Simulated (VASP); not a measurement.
Set up this calculation in VASP 6.6.1, as the native input.

```yaml
Task: relaxation of cell and atoms
Functional: PBE
Potentials_or_basis: VASP PAW PBE potentials, release 64 (Al, B, As)
Cutoff: 600 eV
k_mesh: 4 × 4 × 4
Occupations: gaussian, width 0.1 eV
Spin: no spin polarisation
Dipole_correction: no
Further_INCAR_settings: ALGO = Normal; EDIFF = 1e-06; IBRION = 2; EDIFFG = -0.04; NSW = 90; ISIF = 3
```

The structure of Al3BAs4 lies in POSCAR:

```
Al3BAs4
1.0
    3.7575467500      0.0000000000      0.0000000000
    0.0000000000      3.7575467500      5.3139735700
    0.0000000000     -3.7575467500      5.3139735700
Al B As
3 1 4
Direct
    0.5000000000      0.5000000000      0.0000000000
    0.0000000000      0.5000000000      0.5000000000
    0.5000000000      0.0000000000      0.5000000000
    0.0000000000      0.0000000000      0.0000000000
    0.0000000000      0.8750000000      0.3750000000
    0.5000000000      0.3750000000      0.3750000000
    0.0000000000      0.3750000000      0.8750000000
    0.5000000000      0.8750000000      0.8750000000
```

One way to write it, as run:

INCAR

```
PREC = Accurate
ENCUT = 600
EDIFF = 1E-6
ISMEAR = 0
SIGMA = 0.1
LREAL = False
LASPH = True
NELM = 80
ALGO = Normal
ISIF = 3
LWAVE = False
LCHARG = False
GGA = PE
IBRION = 2
NSW = 90
EDIFFG = -0.04
```

KPOINTS

```
regular mesh
0
Gamma
  4 4 4
```

Potentials or basis: VASP PAW PBE potentials, release 64 (Al, B, As).

Command:

```console
$ cat potpaw_PBE.64/Al/POTCAR potpaw_PBE.64/B/POTCAR potpaw_PBE.64/As/POTCAR > POTCAR
$ mpirun -np 1 vasp_std > vasp.out
```

It gave:

| Item | Value |
| --- | --- |
| Relaxed volume | 21.11 Å³/atom |
| Relaxed cell | a = 3.912 Å, b = 6.770 Å, c = 6.770 Å, α = 70.41°, β = 90.00°, γ = 90.00° |
| Space group after relaxing (to 0.1 Å) | Amm2 (No. 38) |
| Energy gained by relaxing | 200.2 meV/atom |
| Ionic steps | 10 |
| Pressure after relaxing | 0.0 GPa |
| Largest force after relaxing | 0.026 eV/Å |
| Band gap on the k mesh | 0.41 eV |

Caveat: semilocal functionals underestimate gaps, and a narrow one can read as zero.

It took 7.5 min on 1 thread of Intel Xeon 8481C, with other jobs on the host, peak memory 0.34 GiB.
